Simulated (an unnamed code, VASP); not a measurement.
**Sn2PbO2 in VASP and in the unnamed code**

Contents of INCAR:

```
SYSTEM = Sn2PbO2
  ALGO = Fast
  EDIFF = 1E-6
  EDIFFG = -0.04
  ENCUT = 600
  GGA = PE
  IBRION = 2
  ISIF = 3
  ISMEAR = 0
  LASPH = .TRUE.
  LCHARG = .FALSE.
  LREAL = .FALSE.
  LWAVE = .FALSE.
  NELM = 60
  NSW = 90
  PREC = Accurate
  SIGMA = 0.1
```

The input KPOINTS:

```
k-points
0
G
  4 4 4
  0 0 0
```

File POSCAR:

```
Sn2PbO2
1.0
    4.0606956000      0.0000000000      0.0000000000
    0.0000000000      4.0606956000      0.0000000000
    0.0000000000      0.0000000000      6.6690667000
Sn Pb O
2 1 2
Direct
    0.5000000000      0.5000000000      0.5000000000
    0.0000000000      0.0000000000      0.0000000000
    0.0000000000      0.0000000000      0.5000000000
    0.5000000000      0.5000000000      0.0809411100
    0.5000000000      0.5000000000      0.9190588900
```

Input for the unnamed code:

```yaml
crystal:
  lattice:
    - [4.0606956, 0.0, 0.0]
    - [0.0, 4.0606956, 0.0]
    - [0.0, 0.0, 6.6690667]
  atoms:
    - { symbol: Sn, position: [0.5, 0.5, 0.5] }
    - { symbol: Sn, position: [0.0, 0.0, 0.0] }
    - { symbol: Pb, position: [0.0, 0.0, 0.5] }
    - { symbol: O, position: [0.5, 0.5, 0.08094111] }
    - { symbol: O, position: [0.5, 0.5, 0.91905889] }
basis:
  ecutwfc: 420
kpoints:
  mp_grid: { grid: [4, 4, 4] }
hamiltonian:
  xc: pbe
scf:
  occupations: { method: gaussian, width: 0.1 }
  lower_state_search: "off"
output:
  forces: true
  stress: true
  eigenvalues: true
relax:
  adjacent_minimum: "off"
  f_tol: 0.04
  max_steps: 70
  cell: { stress_tol: 0.4 }
```

Alike in both runs: task relaxation of cell and atoms; functional PBE; k mesh 4 × 4 × 4; occupations gaussian, width 0.1 eV; no spin polarisation.

```csv
,VASP,unnamed code
version,VASP 6.6.1,unnamed code
potentials or method,"VASP PAW PBE potentials, release 64 (Sn_d, Pb_d, O)","scalar-relativistic, plane waves, PAW"
plane-wave cutoff (eV),600,420
valence electrons in the cell,54,54
```

```tsv
	VASP	unnamed code	unnamed code less VASP
gap on the k mesh at the Fermi level, each at its own relaxed structure (eV)	none	none	-
relaxed volume (Å³/atom)	22.40	22.38	-0.021
relaxed length of the cell vector where the two differ most in proportion (Å)	4.153	4.151	-0.0019
```

A gap of «none» marks a metal or a gap that the smearing closes.

The k mesh is coarse, so the values compare programs but aren't converged. Spin-orbit coupling is off throughout. Noted on VASP's run: the standard files for N, O and F lose accuracy on very short bonds.

Cost of the runs:

|  | VASP | unnamed code |
| --- | --- | --- |
| wall time | not given | 100 s |
| run on | 1 core | 1 thread |
| processor | virtual AMD Turin | Intel Xeon Platinum 8259CL (Skylake/Cascade Lake) |
| launch command | `mpirun -np 1 vasp_std > vasp.out` | `dft run input.yaml --threads 1 --pin off --max-ram 2560MiB --backend cpu --events-out ev --progress --plain --runs-dir out` |

Each time is that of a single run on a shared host, so it is rough. The unnamed code's time covers its whole relaxation, of 15 steps. The unnamed code was a development build. These times show the scale of the cost.
